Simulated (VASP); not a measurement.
A run of VASP 6.6.1:

The input INCAR:

```
PREC = Accurate
ENCUT = 560
EDIFF = 1E-6
ISMEAR = -1
SIGMA = 0.05
LREAL = False
LASPH = True
NELM = 200
ALGO = Normal
ISIF = 2
LWAVE = False
LCHARG = True
LNONCOLLINEAR = True
MAGMOM = 0 0 0 0 0 0
LORBIT = 11
LSORBIT = True
GGA_COMPAT = False
LORBMOM = True
LMAXMIX = 4
GGA = CA
LVHAR = True
NBANDS = 42
```

Contents of KPOINTS:

```
regular mesh
0
Gamma
  11 11 6
```

The input POSCAR:

```
Re
1.0
    2.7608000000      0.0000000000      0.0000000000
   -1.3804000000      2.3909229348      0.0000000000
    0.0000000000      0.0000000000      4.4582000000
Re
2
Direct
    0.6666666667      0.3333333333      0.7500000000
    0.3333333333      0.6666666667      0.2500000000
```

Potentials or basis: VASP PAW LDA potentials, release 64 (Re_sv_GW).

The run is started by

```sh
$ cat potpaw_LDA.64/Re_sv_GW/POTCAR > POTCAR
$ mpirun -np 1 vasp_ncl > vasp.out
```

Hardware: 1 thread of Intel(R) Xeon(R) Platinum 8259CL CPU @ 2.50GHz (Skylake/Cascade Lake), on a shared host.

Task: How long does it take, and how much memory?

Result: Wall time 3.9 min on 1 thread of Intel(R) Xeon(R) Platinum 8259CL CPU @ 2.50GHz (Skylake/Cascade Lake) (shared host), peak memory 0.28 GiB. Counts: scf iterations 13, k points 64.
